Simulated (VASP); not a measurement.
Mg2CdO3: single point with PBE

Crystal: Mg2CdO3.

```
Mg Cd O
1.0
     3.11810    0.00000    0.00000
    -1.55905    2.70035    0.00000
     0.00000    0.00000    7.78630
Mg Cd O
2 1 3
Direct
  0.33333 0.66667 0.65626
  0.66667 0.33333 0.34374
  0.00000 0.00000 0.00000
  0.00000 0.00000 0.50000
  0.33333 0.66667 0.19497
  0.66667 0.33333 0.80503
```

| Item | Value |
| --- | --- |
| Program | VASP 6.6.1 |
| Task | single point |
| Functional | PBE |
| Potentials or basis | VASP PAW PBE potentials, release 64 (Mg_sv, Cd_sv_GW, O) |
| Cutoff | 840 eV |
| k mesh | 12 × 12 × 4 |
| Occupations | gaussian, width 0.02 eV |
| Spin | no spin polarisation |
| Dipole correction | no |
| Further INCAR settings | ALGO = Normal; EDIFF = 1e-06; NBANDS = 38 |

| Property | Result |
| --- | --- |
| Pressure | -0.1 GPa |
| Largest force | 0.015 eV/Å |
| Band gap on the k mesh | 1.94 eV (least direct gap 2.09 eV) |

Forces in eV/Å, atoms in the order of the input:
```
Mg   0.000  0.000  0.000
Mg   0.000  0.000  0.000
Cd   0.000  0.000  0.000
O    0.000  0.000  0.000
O    0.000  0.000 -0.015
O    0.000  0.000  0.015
```

Levels at points of the mesh, in eV from the valence-band top:
```csv
k point,band 27,band 28,band 29,band 30,band 31,band 32
"(0.00, 0.00, 0.00)",-0.29,-0.14,-0.14,1.94,5.91,6.21
"(0.50, 0.00, 0.00)",-0.86,-0.74,-0.44,5.79,5.86,8.54
"(0.00, 0.00, 0.50)",-0.59,0.00,0.00,2.96,4.78,6.66
"(0.50, 0.00, 0.50)",-1.17,-0.29,-0.13,5.47,5.97,8.76
```

It took 9.1 min on 1 thread of AMD EPYC 7R43 64-Core Processor (Zen 3), with other jobs on the host, peak memory 0.46 GiB.

A k mesh can miss the band edges.
